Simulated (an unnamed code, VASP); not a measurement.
**PbSe in VASP and in the unnamed code**

```
Pb Se
1.0
     0.00000    3.07326    3.07326
     3.07326    0.00000    3.07326
     3.07326    3.07326    0.00000
Pb Se
1 1
Direct
  0.00000 0.00000 0.00000
  0.50000 0.50000 0.50000
```

Change from the starting cell: hydrostatic strain -0.5%.

Alike in both runs: task single point; functional HSE06; k mesh 6 × 6 × 6; no spin polarisation.

|  | VASP | unnamed code |
| --- | --- | --- |
| version | VASP 6.6.1 | unnamed code |
| potentials or method | VASP PAW PBE potentials, release 64 (Pb_d, Se) | plane waves, PAW |
| plane-wave cutoff (eV) | 520 | 420 |
| occupations | gaussian, width 0.01 eV | fixed |
| valence electrons in the cell | 20 | 30 |

The unnamed code gave:

* gap on the k mesh at the Fermi level (eV): 0.73
* pressure (GPa): 0.6

What did VASP give for the same quantities?

gap on the k mesh at the Fermi level (eV): 0.75; pressure (GPa): 0.5.

VASP's potentials hold 20 valence electrons a cell and the unnamed code's 30, so a difference there can come from the potentials and not from the codes. The unnamed code's warnings: stress exchange threshold loose, stress scf threshold loose.

Spin-orbit coupling is off throughout.

How long it took:

- unnamed code: 38 s of wall time on 4 threads of an Arm Neoverse V2, started by `dft run input.yaml --threads 4 --pin off --max-ram 4608MiB --backend cpu --events-out ev --progress --plain --runs-dir out`.

Each time is that of a single run on a host shared with other jobs, which can slow it. A run may also have computed things that aren't shown. The unnamed code was a development build. These times show the scale of the cost.
